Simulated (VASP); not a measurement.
# InO in VASP: notebook

The runs below take InO through single point, with LDA.

All numbers are computed with VASP 6.6.1; they aren't measurements. Logs are shortened: lines on timing, memory, paths and dates and some standing lists are left out, and cuts for length are marked.

**1. The cell of the first run**

The cell holds a slab with vacuum, 4 atoms: a = 3.454 Å, b = 3.454 Å, c = 16.671 Å, α = 90.00°, β = 90.00°, γ = 120.00°.

**2. Single point, LDA (strain +0.000 along x and y, +0.050 along z)**

Input file INCAR:

```
SYSTEM = InO
PREC = Accurate ; ENCUT = 520
EDIFF = 1E-6 ; ISMEAR = 0
SIGMA = 0.03 ; LREAL = .False.
LASPH = .True. ; NELM = 60
ALGO = Normal ; ISIF = 2
LWAVE = .False. ; LCHARG = .True.
LELF = .True. ; LVHAR = .True.
NBANDS = 27
```

Input file KPOINTS:

```
regular mesh
0
Gamma
  12 12 2
  0 0 0
```

Input file POSCAR:

```
InO
1.0
    3.4536138013      0.0000000000      0.0000000000
   -1.7268069007      2.9909172868      0.0000000000
    0.0000000000      0.0000000000     16.6709550000
In O
2 2
Direct
    0.6666666667      0.3333333333      0.5900210000
    0.6666666667      0.3333333333      0.4099790000
    0.0000000000      0.0000000000      0.6398670000
    0.0000000000      0.0000000000      0.3601330000
```

Potentials or basis: VASP PAW LDA potentials, release 64 (In_d, O).

Started as:

```console
$ cat potpaw_LDA.64/In_d/POTCAR potpaw_LDA.64/O/POTCAR > POTCAR
$ mpirun -np 1 vasp_std > vasp.out
```

OUTCAR:

```text
SYSTEM = InO
   PREC = Accurate
   ENCUT = 520
   EDIFF = 1E-6
   ISMEAR = 0
   LREAL = .False.
   LASPH = .True.
   NELM = 60
   ISIF = 2

 ion  position               nearest neighbor table
   1  0.667  0.333  0.590-   3 2.16   3 2.16   3 2.16   2 3.00
   2  0.667  0.333  0.410-   4 2.16   4 2.16   4 2.16   1 3.00
   3  0.000  0.000  0.640-   1 2.16   1 2.16   1 2.16
   4  0.000  0.000  0.360-   2 2.16   2 2.16   2 2.16

  LATTYP: Found a hexagonal cell.
 ALAT       =     3.4536138013
 C/A-ratio  =     4.8271045806

  Lattice vectors:

 A1 = (   3.4536138013,   0.0000000000,   0.0000000000)
 A2 = (  -1.7268069007,   2.9909172868,   0.0000000000)
 A3 = (   0.0000000000,   0.0000000000,  16.6709550000)

Analysis of symmetry for initial positions (statically):
=====================================================================
 Subroutine PRICEL returns:
 Original cell was already a primitive cell.

 Routine SETGRP: Setting up the symmetry group for a
 hexagonal supercell.

 Subroutine GETGRP returns: Found 12 space group operations
 (whereof 12 operations were pure point group operations)
 out of a pool of 24 trial point group operations.

The static configuration has the point symmetry D_3h.

Analysis of symmetry for dynamics (positions and initial velocities):
=====================================================================
 Subroutine PRICEL returns:
 Original cell was already a primitive cell.

 Routine SETGRP: Setting up the symmetry group for a
 hexagonal supercell.

 Subroutine GETGRP returns: Found 12 space group operations
 (whereof 12 operations were pure point group operations)
 out of a pool of 24 trial point group operations.

The dynamic configuration has the point symmetry D_3h.

 Subroutine INISYM returns: Found 12 space group operations
 (whereof 12 operations are pure point group operations),
 and found     1 'primitive' translations

----------------------------------------------------------------------------------------

                                     Primitive cell

  volume of cell :     172.2022

  direct lattice vectors                    reciprocal lattice vectors
     3.453613801  0.000000000  0.000000000     0.289551773  0.167172794  0.000000000
    -1.726806901  2.990917287  0.000000000     0.000000000  0.334345588  0.000000000
     0.000000000  0.000000000 16.670955000     0.000000000  0.000000000  0.059984566

  length of vectors
     3.453613801  3.453613801 16.670955000     0.334345588  0.334345588  0.059984566

  position of ions in fractional coordinates (direct lattice)
     0.666666667  0.333333333  0.590021000
     0.666666667  0.333333333  0.409979000
     0.000000000  0.000000000  0.639867000
     0.000000000  0.000000000  0.360133000

  ion indices of the primitive-cell ions
   primitive index   ion index
                 1           1
                 2           2
                 3           3
                 4           4

----------------------------------------------------------------------------------------

 KPOINTS: regular mesh

Automatic generation of k-mesh.
 Grid dimensions read from file:
 generate k-points for:   12   12    2

 Generating k-lattice:

  Cartesian coordinates                     Fractional coordinates (reciprocal lattice)
     0.024129314  0.013931066  0.000000000     0.083333333  0.000000000  0.000000000
     0.000000000  0.027862132  0.000000000     0.000000000  0.083333333  0.000000000
     0.000000000  0.000000000  0.029992283     0.000000000  0.000000000  0.500000000

  Length of vectors
     0.027862132  0.027862132  0.029992283

  Shift w.r.t. Gamma in fractional coordinates (k-lattice)
     0.000000000  0.000000000  0.000000000

 Subroutine IBZKPT returns following result:
 ===========================================

 Found     38 irreducible k-points:

 Following reciprocal coordinates:
            Coordinates               Weight
  0.000000  0.000000  0.000000      1.000000
  0.083333  0.000000  0.000000      6.000000
  0.166667  0.000000  0.000000      6.000000
  0.250000  0.000000  0.000000      6.000000
  0.333333  0.000000  0.000000      6.000000
  0.416667  0.000000  0.000000      6.000000
[... 16 lines left out ...]
  0.250000  0.000000  0.500000      6.000000
  0.333333  0.000000  0.500000      6.000000
 [... further k-points ...]
   k-points           NKPTS =     38   k-points in BZ     NKDIM =     38   number of bands    NBANDS=     27
   number of dos      NEDOS =    301   number of ions     NIONS =      4
   total plane-waves  NPLWV =  98784
   dimension x,y,z NGX =    28 NGY =   28 NGZ =  126
   dimension x,y,z NGXF=    56 NGYF=   56 NGZF=  252
   ions per type =               2   2
   NGX,Y,Z   is equivalent  to a cutoff of  13.48, 13.48, 12.56 a.u.
   NGXF,Y,Z  is equivalent  to a cutoff of  26.96, 26.96, 25.13 a.u.
 SYSTEM =  InO
   PREC   = accura    normal or accurate (medium, high low for compatibility)
   ISTART =      0    job   : 0-new  1-cont  2-samecut
   ICHARG =      2    charge: 1-file 2-atom 10-const
   ISPIN  =      1    spin polarized calculation?
   LNONCOLLINEAR =      F non collinear calculations
   LSORBIT =      F    spin-orbit coupling
   LASPH  =      T    aspherical Exc in radial PAW
   ENCUT  =  520.0 eV  38.22 Ry    6.18 a.u.   6.42  6.42 31.00*2*pi/ulx,y,z
   NELM   =     60;   NELMIN=  2; NELMDL= -5     # of ELM steps
   EDIFF  = 0.1E-05   stopping-criterion for ELM
   LREAL  =      F    real-space projection
   EDIFFG = 0.1E-04   stopping-criterion for IOM
   NSW    =      0    number of steps for IOM
   IBRION =     -1    ionic relax: 0-MD 1-quasi-New 2-CG
   NFREE  =      0    steps in history (QN), initial steepest desc. (CG)
   ISIF   =      2    stress and relaxation
   ISYM   =      2    0-nonsym 1-usesym 2-fastsym
   POTIM  = 0.5000    time-step for ionic-motion
   TEBEG  =    0.0;   TEEND  =   0.0 temperature during run
   PSTRESS=    0.0 pullay stress
   NELECT =      38.0000    total number of electrons
   NUPDOWN=      -1.0000    fix difference up-down
   EMIN   =  10.00;   EMAX   =-10.00  energy-range for DOS
   EFERMI =   0.00;   METHOD = LEGACY
   ISMEAR =     0;   SIGMA  =   0.03  broadening in eV -4-tet -1-fermi 0-gaus
   EFERMI_NEDOS =   21; number of points for ismear=-14 and -15
   IALGO  =     38    algorithm
   IMIX   =      4    mixing-type and parameters
     AMIX     =   0.40;   BMIX     =  1.00
     AMIX_MAG =   1.60;   BMIX_MAG =  1.00
  volume/ion in A,a.u.               =      43.05       290.52
  Fermi-wavevector in a.u.,A,eV,Ry     =   0.989289  1.869485 13.315921  0.978693
  Thomas-Fermi vector in A             =   2.120877
   LORBIT       =      0    0 simple, 1 ext, 2 COOP (PROOUT), +10 PAW based schemes
   GGA     = CA    functional components
   LHFCALC =     F    Hartree Fock is set to
   AEXX    =    0.0000 exact exchange contribution
   IVDW    =     0    specifies the selected vdW correction
   LEPSILON=     F    determine dielectric tensor
   LRPA    =     F    only Hartree local field effects (RPA)
 non-spin polarized calculation
 Gauss-broadening in eV      SIGMA  =   0.03
  energy-cutoff  :      520.00
  volume of cell :      172.20
 maximum number of plane-waves:      4686
 NGX is ok and might be reduce to    28

 number of electron      37.9999993 magnetization

 Free energy of the ion-electron system (eV)
  ---------------------------------------------------
  ext. energy  EPLUGINS =         0.00000000
  ---------------------------------------------------
  free energy    TOTEN  =       -21.95031401 eV

  energy without entropy =      -21.95030290  energy(sigma->0) =      -21.95030845

 E-fermi :  -2.1249     XC(G=0):  -4.8872

 val. band max:       -2.1826542528   @ k =   0.3333   0.3333   0.5000
 cond. band min:      -2.0721660490   @ k =   0.0000   0.0000   0.5000
 fundamental gap:      0.1104882037
 Fermi energy:        -2.1248886008

 k-point     1 :       0.0000    0.0000    0.0000
  band No.  band energies     occupation
      1     -19.5756      2.00000
      2     -19.5616      2.00000
      3     -15.7175      2.00000
      4     -15.7175      2.00000
      5     -15.6893      2.00000
      6     -15.6893      2.00000
[... 19 lines left out ...]
     26       7.1062      0.00000
     27       7.1062      0.00000

 k-point     2 :       0.0833    0.0000    0.0000
  band No.  band energies     occupation
      1     -19.5658      2.00000
      2     -19.5526      2.00000
      3     -15.7224      2.00000
      4     -15.7000      2.00000
      5     -15.6709      2.00000
      6     -15.6705      2.00000
[... 19 lines left out ...]
     26       6.2532      0.00000
     27       6.9857      0.00000

 k-point     3 :       0.1667    0.0000    0.0000
  band No.  band energies     occupation
      1     -19.5410      2.00000
      2     -19.5299      2.00000
      3     -15.7150      2.00000
      4     -15.6550      2.00000
      5     -15.6212      2.00000
      6     -15.6152      2.00000
[... 19 lines left out ...]
     26       6.4863      0.00000
     27       6.7314      0.00000

 k-point     4 :       0.2500    0.0000    0.0000
  band No.  band energies     occupation
      1     -19.5123      2.00000
      2     -19.5037      2.00000
      3     -15.6904      2.00000
      4     -15.6052      2.00000
      5     -15.5565      2.00000
      6     -15.5477      2.00000
[... 19 lines left out ...]
     26       6.3993      0.00000
     27       6.6888      0.00000
[... 516 lines left out ...]
      4     -15.6550      2.00000
      5     -15.6212      2.00000
      6     -15.6152      2.00000
[... 19 lines left out ...]
     26       6.6486      0.00000
     27       6.7054      0.00000

 k-point    23 :       0.2500    0.0000    0.5000
  band No.  band energies     occupation
      1     -19.5123      2.00000
      2     -19.5036      2.00000
      3     -15.6904      2.00000
      4     -15.6052      2.00000
      5     -15.5566      2.00000
      6     -15.5477      2.00000
[... 19 lines left out ...]
     26       6.0912      0.00000
     27       6.3993      0.00000

 k-point    24 :       0.3333    0.0000    0.5000
  band No.  band energies     occupation
      1     -19.4898      2.00000
      2     -19.4827      2.00000
      3     -15.6721      2.00000
      4     -15.5773      2.00000
      5     -15.5367      2.00000
      6     -15.5245      2.00000
[... 19 lines left out ...]
     26       6.3491      0.00000
     27       6.7522      0.00000

 [... further k-points ...]

------------------------ aborting loop because EDIFF is reached ----------------------------------------

  FORCE on cell =-STRESS in cart. coord.  units (eV):
  Direction    XX          YY          ZZ          XY          YZ          ZX
  --------------------------------------------------------------------------------------
  -------------------------------------------------------------------------------------
  Total       -4.0802810     -4.0802810     -3.9554709      0.0000000      0.0000000      0.0000000
  in kB      -37.9631292    -37.9631292    -36.8018901      0.0000000      0.0000000      0.0000000
  external PRESSURE =     -37.5760495 kB  Pullay stress =       0.0000000 kB

 VOLUME and BASIS-vectors are now :
 -----------------------------------------------------------------------------
  energy-cutoff  :      520.00
  volume of cell :      172.20
      direct lattice vectors                 reciprocal lattice vectors
     3.453613801  0.000000000  0.000000000     0.289551773  0.167172794  0.000000000
    -1.726806901  2.990917287  0.000000000     0.000000000  0.334345588  0.000000000
     0.000000000  0.000000000 16.670955000     0.000000000  0.000000000  0.059984566

 POSITION                                       TOTAL-FORCE (eV/Angst)
 -----------------------------------------------------------------------------------
      1.72681      0.99697      9.83621         0.000000     -0.000000      0.037708
      1.72681      0.99697      6.83474         0.000000     -0.000000     -0.037708
      0.00000      0.00000     10.66719        -0.000000      0.000000     -0.858250
      0.00000      0.00000      6.00376         0.000000      0.000000      0.858250
 -----------------------------------------------------------------------------------
    total drift:                               -0.000000      0.000000      0.000000

  FREE ENERGIE OF THE ION-ELECTRON SYSTEM (eV)
  ---------------------------------------------------
  free  energy   TOTEN  =       -21.9503140130 eV

  energy  without entropy=      -21.9503028959  energy(sigma->0) =      -21.95030845
```

It took 3.3 min on 1 thread of Intel Xeon 6975P-C (Granite Rapids), shared host; peak memory 0.33 GiB.

What came out:

* Free energy: -21.9503 eV
* Largest force: 0.858 eV/Å
* Band gap on the k mesh: 0.11 eV (least direct gap 0.94 eV)

Forces on the atoms (eV/Å):
```
In   0.000  0.000  0.038
In   0.000  0.000 -0.038
O    0.000  0.000 -0.858
O    0.000  0.000  0.858
```

Caveat: the cell differs from its parent crystal (strain +0.000 along x and y, +0.050 along z); there is no dipole correction, which matters where the two faces differ; spin-orbit coupling is left out, which moves the levels of the heavy elements.

(Part 1 of 2 ends here.)
